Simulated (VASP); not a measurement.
Crystal: LaN.

```xyz
2
Lattice="3.1234 0.0000 0.0000 0.0000 3.1234 0.0000 0.0000 0.0000 3.1234" Properties=species:S:1:pos:R:3 pbc="T T T"
La    0.0000    0.0000    0.0000
N     1.5617    1.5617    1.5617
```

```yaml
Program: VASP 6.6.1
Task: relaxation of cell and atoms
Functional: r2SCAN
Dispersion: rVV10
Potentials_or_basis: VASP PAW PBE potentials, release 64 (La, N)
Cutoff: 660 eV
k_mesh: 8 × 8 × 8
Occupations: fermi-dirac, width 0.03 eV
Spin: no spin polarisation
```

At the start: pressure 4.4 GPa; volume 15.23 Å³/atom.

Problem. How do energy, volume and symmetry change on relaxing?

Solution. Over 3 steps the energy falls by 6.0 meV/atom and the volume is 15.69 Å³/atom (+3.0 %); space group Pm-3m (No. 221, to 0.1 Å) before and after.

The path:
```
step  energy change (eV)  largest force (eV/Å)  pressure (GPa)  volume (Å³)
   1              0.0000                0.0000            4.37        30.47
   2             -0.0001                0.0000           -3.92        32.34
   3             -0.0121                0.0000           -0.01        31.39
```

Final structure:
```
La N
1.0
     3.15439    0.00000    0.00000
     0.00000    3.15439    0.00000
     0.00000    0.00000    3.15439
La N
1 1
Cartesian
  0.0000 0.0000 0.0000
  1.5772 1.5772 1.5772
```

Caveat: the PAW data sets were made with another functional, which shifts forces and pressure a little.

The VASP run behind this (2 atoms in its input) needed 3.5 min of wall time on one MPI rank of Intel Xeon 8481C. Launch command: `mpirun -np 1 vasp_std > vasp.out`. The host was shared with other jobs.
